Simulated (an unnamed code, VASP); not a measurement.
**One calculation of YFeS2, two programs**

```
S Y Fe
1.0
     0.00000    0.00000    5.60112
     6.48277    0.00000    0.00000
     3.24139    5.61667   -2.80056
S Y Fe
4 2 2
Direct
  0.86500 0.08500 0.23000
  0.63500 0.91500 0.77000
  0.13500 0.31500 0.77000
  0.36500 0.68500 0.23000
  0.28000 0.72000 0.56000
  0.72000 0.28000 0.44000
  0.00000 0.00000 0.00000
  0.50000 0.00000 0.00000
```

Alike in both runs: task relaxation of cell and atoms; functional PBEsol; k mesh 4 × 4 × 4; occupations fermi-dirac, width 0.012 eV; no spin polarisation.

```csv
,VASP,unnamed code
version,VASP 6.6.1,unnamed code
potentials or method,"VASP PAW PBE potentials, release 64 (S, Y_sv, Fe), cutoff 600 eV",PAW plane waves
valence electrons in the cell,62,78
```

```csv
,VASP,unnamed code,unnamed code less VASP
"gap on the k mesh at the Fermi level, each at its own relaxed structure (eV)",none,none,-
relaxed volume (Å³/atom),21.70,21.65,-0.045
relaxed cell length with the largest relative difference (Å),5.011,5.006,-0.0054
```

VASP's potentials were made for PBE, not for PBEsol. A gap of «none» marks a metal or a gap that the smearing closes. VASP's potentials hold 62 valence electrons a cell and the unnamed code's 78, so a difference there can come from the potentials and not from the codes. The unnamed code's warnings: stress scf threshold loose, structure snapped to symmetry.
